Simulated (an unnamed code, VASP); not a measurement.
Mg2SO: VASP beside the unnamed code

```
CELL_PARAMETERS angstrom
3.40839 0.06084 0.00000
0.06084 3.40839 0.00000
0.00000 0.00000 4.76112
ATOMIC_POSITIONS crystal
O 0.00000 0.00000 0.00000
Mg 0.00000 0.00000 0.50000
Mg 0.50000 0.50000 0.00000
S 0.50000 0.50000 0.50000
```

Change from the starting cell: shear_xy strain +3.6%.

Alike in both runs: task single point; functional HSE06; k mesh 6 × 6 × 4; no spin polarisation.

```csv
,VASP,unnamed code
version,VASP 6.6.1,unnamed code
potentials or method,"VASP PAW PBE potentials, release 64 (O, Mg, S)","plane waves, PAW"
plane-wave cutoff (eV),520,420
occupations,"gaussian, width 0.01 eV",fixed
valence electrons in the cell,16,32
```

```csv
,VASP,unnamed code,unnamed code less VASP
gap on the k mesh at the Fermi level (eV),4.41,4.45,+0.042
pressure (GPa),-0.4,-0.1,+0.33
```

VASP's potentials hold 16 valence electrons a cell and the unnamed code's 32, so a difference there can come from the potentials and not from the codes. The unnamed code's warnings: stress exchange threshold loose, stress scf threshold loose.

How long it took:

- unnamed code: 57 s of wall time on 4 threads of an Arm Neoverse N1, started by `dft run input.yaml --threads 4 --pin off --max-ram 3686MiB --backend cpu --events-out ev --progress --plain --runs-dir out`.

Each run was timed once on a shared host, so it is rough. A run may also have computed things that aren't shown. The unnamed code was a development build.
